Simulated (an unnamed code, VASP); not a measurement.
## CuO in VASP and in the unnamed code

File INCAR:

```
SYSTEM = CuO
  ALGO = Normal
  EDIFF = 1E-6
  ENCUT = 820
  GGA = PE
  GGA_COMPAT = .FALSE.
  ISIF = 2
  ISMEAR = -1
  LASPH = .TRUE.
  LCHARG = .FALSE.
  LDAU = .TRUE.
  LDAUJ = 0 0
  LDAUL = 2 -1
  LDAUPRINT = 1
  LDAUTYPE = 2
  LDAUU = 1 0
  LMAXMIX = 4
  LREAL = .FALSE.
  LWAVE = .FALSE.
  NBANDS = 33
  NELM = 200
  PREC = Accurate
  SIGMA = 0.05
```

The input KPOINTS:

```
k-points
0
G
  8 8 6
  0 0 0
```

The input POSCAR:

```
CuO
1.0
    3.1754955000      0.0000000000      0.0000000000
    0.0000000000      3.1754955000      0.0000000000
    0.0000000000      0.0000000000      4.6495318700
Cu O
2 2
Direct
    0.0000000000      0.0000000000      0.0000000000
    0.5000000000      0.5000000000      0.0000000000
    0.5000000000      0.0000000000      0.2670000000
    0.0000000000      0.5000000000      0.7330000000
```

Contents of input.yaml:

```yaml
crystal:
  lattice:
    - [3.1754955, 0.0, 0.0]
    - [0.0, 3.1754955, 0.0]
    - [0.0, 0.0, 4.64953187]
  atoms:
    - { symbol: Cu, position: [0.0, 0.0, 0.0] }
    - { symbol: Cu, position: [0.5, 0.5, 0.0] }
    - { symbol: O, position: [0.5, 0.0, 0.267] }
    - { symbol: O, position: [0.0, 0.5, 0.733] }
hamiltonian:
  xc: pbe
  pseudopotentials: { kind: paw }
  hubbard: { sites: [{ species: Cu, l: d, u_eff: 1.0 }] }
kpoints:
  mp_grid: { grid: [8, 8, 6] }
  band_path:
    path:
      - [[0.0, 0.0, 0.0], [0.0, 0.5, 0.0], [0.5, 0.5, 0.0], [0.0, 0.0, 0.0], [0.0, 0.0, 0.5], [0.0, 0.5, 0.5], [0.5, 0.5, 0.5], [0.0, 0.0, 0.5]]
      - [[0.0, 0.5, 0.0], [0.0, 0.5, 0.5]]
      - [[0.5, 0.5, 0.0], [0.5, 0.5, 0.5]]
    npoints: 14
scf:
  occupations: { method: fermi_dirac, width: 0.05 }
  n_extra_bands: 10
output:
  forces: true
  stress: true
  eigenvalues: true
  fatbands: false
```

Alike in both runs: functional PBE; k mesh 8 × 8 × 6; occupations fermi-dirac, width 0.05 eV; no spin polarisation; Hubbard terms Cu d U = 1.0 eV.

|  | VASP | unnamed code |
| --- | --- | --- |
| version | VASP 6.6.1 | unnamed code |
| potentials or method | VASP PAW PBE potentials, release 64 (Cu_sv_GW, O) | unnamed-code PAW |
| plane-wave cutoff (eV) | 820 | 420 |
| valence electrons in the cell | 50 | 50 |
| task | single point | band structure |

The unnamed code gave:

```
gap on the k mesh at the Fermi level (eV)                     : none
pressure (GPa)                                                : 17.1
traceless stress, the component that is largest in VASP (GPa) : -24.62
rms of the force components (eV/Å)                            : 0.329
```

Question: Which values does VASP return?

Answer: gap on the k mesh at the Fermi level (eV): none; pressure (GPa): 15.8; traceless stress, the component that is largest in VASP (GPa): -24.98; rms of the force components (eV/Å): 0.368.

The programs project onto different local orbitals, so the same U acts differently, and such runs can settle in different states. Atom by atom the forces differ by 0.039 eV/Å (rms over components). A gap of «none» marks a metal or a gap that the smearing closes.

Time and hardware:

|  | VASP | unnamed code |
| --- | --- | --- |
| wall time | not given | 6.3 s |
| run on | 1 core | 2 threads |
| processor | AMD EPYC 7R43 (Zen 3) | AMD EPYC 7B13 (Zen 3) |
| launch command | `mpirun -np 1 vasp_std > vasp.out` | `dft run input.yaml --threads 2 --pin off --max-ram 5632MiB --backend cpu --events-out ev --progress --plain --runs-dir out` |

Each time is that of a single run on a shared host, so it is rough. A run may also have computed things that aren't shown. The unnamed code was a development build. These times show the scale of the cost.
